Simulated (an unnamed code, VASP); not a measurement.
Two plane-wave programs on Ge2Sb2Te5

File INCAR:

```
PREC = Accurate
ENCUT = 520
EDIFF = 1E-6
ISMEAR = 0
SIGMA = 0.15
LREAL = False
LASPH = True
NELM = 80
ALGO = Normal
ISIF = 2
LWAVE = False
LCHARG = True
GGA = PE
LELF = True
LVHAR = True
NBANDS = 44
```

File KPOINTS:

```
regular mesh
0
Gamma
  11 11 3
```

The input POSCAR:

```
Ge2Sb2Te5
1.0
   -4.2638280272      0.0000000000      0.0000000000
   -2.1319140136     -3.6925833890      0.0000000000
    0.0000000000      0.0000000000     18.8157398959
Ge Sb Te
2 2 5
Direct
    0.0000000000      0.0000000000      0.7989151747
    1.0000000000      1.0000000000      0.1612245804
    0.3333333333      0.3333333333      0.5878558738
    0.6666666667      0.6666666667      0.3722838813
    1.0000000000      1.0000000000      0.4800698776
    0.3333333333      0.3333333333      0.2794680814
    0.6666666667      0.6666666667      0.6806716737
    0.3333333333      0.3333333333      0.8741150864
    0.6666666667      0.6666666667      0.0860246687
```

Input for the unnamed code:

```yaml
crystal:
  lattice:
    - [-4.2638280272, 0.0, 0.0]
    - [-2.1319140136, -3.692583389, 0.0]
    - [0.0, 0.0, 18.8157398959]
  atoms:
    - { symbol: Ge, position: [0.0, 0.0, 0.7989151747] }
    - { symbol: Ge, position: [1.0, 1.0, 0.1612245804] }
    - { symbol: Sb, position: [0.3333333333, 0.3333333333, 0.5878558738] }
    - { symbol: Sb, position: [0.6666666667, 0.6666666667, 0.3722838813] }
    - { symbol: Te, position: [1.0, 1.0, 0.4800698776] }
    - { symbol: Te, position: [0.3333333333, 0.3333333333, 0.2794680814] }
    - { symbol: Te, position: [0.6666666667, 0.6666666667, 0.6806716737] }
    - { symbol: Te, position: [0.3333333333, 0.3333333333, 0.8741150864] }
    - { symbol: Te, position: [0.6666666667, 0.6666666667, 0.0860246687] }
basis:
  ecutwfc: 420
kpoints:
  mp_grid: { grid: [11, 11, 3] }
hamiltonian:
  xc: pbe
scf:
  occupations: { method: gaussian, width: 0.15 }
output:
  forces: true
  stress: true
  eigenvalues: true
```

Alike in both runs: task single point; functional PBE; k mesh 11 × 11 × 3; occupations gaussian, width 0.15 eV; no spin polarisation.

|  | VASP | unnamed code |
| --- | --- | --- |
| version | VASP 6.6.1 | unnamed code |
| potentials or method | VASP PAW PBE potentials, release 64 (Ge_d, Sb, Te) | scalar-relativistic, plane waves, PAW |
| plane-wave cutoff (eV) | 520 | 420 |
| valence electrons in the cell | 68 | 138 |

VASP gave:

| Property | Result |
| --- | --- |
| gap on the k mesh at the Fermi level (eV) | none |
| pressure (GPa) | -0.1 |
| traceless stress, the component that is largest in VASP (GPa) | 0.14 |
| rms of the force components (eV/Å) | 0.008 |

**Question.** What did the unnamed code give for the same quantities?

**Answer.** gap on the k mesh at the Fermi level (eV): none; pressure (GPa): -0.1; traceless stress, the component that is largest in VASP (GPa): 0.14; rms of the force components (eV/Å): 0.007.

Atom by atom the forces differ by 0.009 eV/Å (rms over components). A gap of «none» marks a metal or a gap that the smearing closes. The functional is the same, so the differences come from potentials, cutoffs and numerics. VASP's potentials hold 68 valence electrons a cell and the unnamed code's 138, so a difference there can come from the potentials and not from the codes.

Neither program's run includes spin-orbit coupling.

Cost of the runs:

- unnamed code: 24 s of wall time on 2 threads of an Arm Neoverse V2, started by `dft run input.yaml --threads 2 --pin off --max-ram 5120MiB --backend cpu --events-out ev --progress --plain --runs-dir out`.

Each time is that of a single run on a host shared with other jobs, which can slow it. A run may also have computed things that aren't shown. The unnamed code was a development build. These times show the scale of the cost.
